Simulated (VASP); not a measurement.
Bi, 4 atoms in the cell. The cell holds a slab with vacuum, 4 atoms: a = 6.063 Å, b = 4.377 Å, c = 19.000 Å, α = 90.00°, β = 90.00°, γ = 90.00°. 

```yaml
Program: VASP 6.6.1
Task: relaxation of cell and atoms
Functional: PBE
Potentials_or_basis: VASP PAW PBE potentials, release 64 (Bi_d)
Cutoff: 500 eV
k_mesh: 4 × 6 × 1
Occupations: fermi-dirac, width 0.02 eV
Spin: no spin polarisation
Dipole_correction: yes
Further_INCAR_settings: ALGO = Normal; EDIFF = 1e-07; NELMDL = -8; IBRION = 2; EDIFFG = -0.005; NSW = 80; ISIF = 3
```

Potentials or basis: VASP PAW PBE potentials, release 64 (Bi_d).

The run is started by

```bash
$ cat potpaw_PBE.64/Bi_d/POTCAR > POTCAR
$ mpirun -np 1 vasp_std > vasp.out
```

Hardware: 1 thread of Intel(R) Xeon(R) 6975P-C (Granite Rapids), on a shared host.

Question: Estimate the wall time of this run.

Answer: Run time: 44 min on 1 thread of Intel(R) Xeon(R) 6975P-C (Granite Rapids), on a shared host, peak memory 0.62 GiB. Counts: scf iterations 343, k points 12, ion steps 28.
